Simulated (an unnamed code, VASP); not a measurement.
**Two plane-wave programs on Cd2SO**

```xyz
4
Lattice="-2.2667 2.2667 3.8552 2.2667 -2.2667 3.8552 2.2667 2.2667 -3.8552" Properties=species:S:1:pos:R:3 pbc="T T T"
Cd    0.0000    0.0000    5.6669
Cd    0.0000    0.0000    2.0435
S     0.0000    0.0000    3.8552
O     0.0000    0.0000    0.0000
```

Alike in both runs: task relaxation of cell and atoms; functional PBE; k mesh 6 × 6 × 6; occupations gaussian, width 0.1 eV; no spin polarisation.

```csv
,VASP,unnamed code
version,VASP 6.6.1,unnamed code
potentials or method,"VASP PAW PBE potentials, release 64 (Cd, S, O), cutoff 600 eV","scalar-relativistic, plane waves, PAW"
valence electrons in the cell,36,52
```

|  | VASP | unnamed code | unnamed code less VASP |
| --- | --- | --- | --- |
| relaxed volume (Å³/atom) | 32.46 | 39.64 | +7.179 |
| relaxed length of the cell vector where the two differ most in proportion (Å) | 5.772 | 6.048 | +0.2759 |

One of these differences is far larger than is usual between the two programs; its cause wasn't traced. VASP's potentials hold 36 valence electrons a cell and the unnamed code's 52, so a difference there can come from the potentials and not from the codes.

Noted on VASP's run: the volume moved by over 15 %.

How long it took:

|  | VASP | unnamed code |
| --- | --- | --- |
| wall time | not given | 53 s |
| run on | 1 core | 1 thread |
| processor | Intel Xeon Platinum 8375C (Ice Lake) | Intel Xeon Gold 6455B (Sapphire Rapids) |
| launch command | `mpirun -np 1 vasp_std > vasp.out` | `dft run input.yaml --threads 1 --pin off --max-ram 2560MiB --backend cpu --events-out ev --progress --plain --runs-dir out` |

Each time is that of a single run on a host shared with other jobs, which can slow it. The unnamed code's time covers its whole relaxation, of 16 steps. The unnamed code was a development build. These times show the scale of the cost.
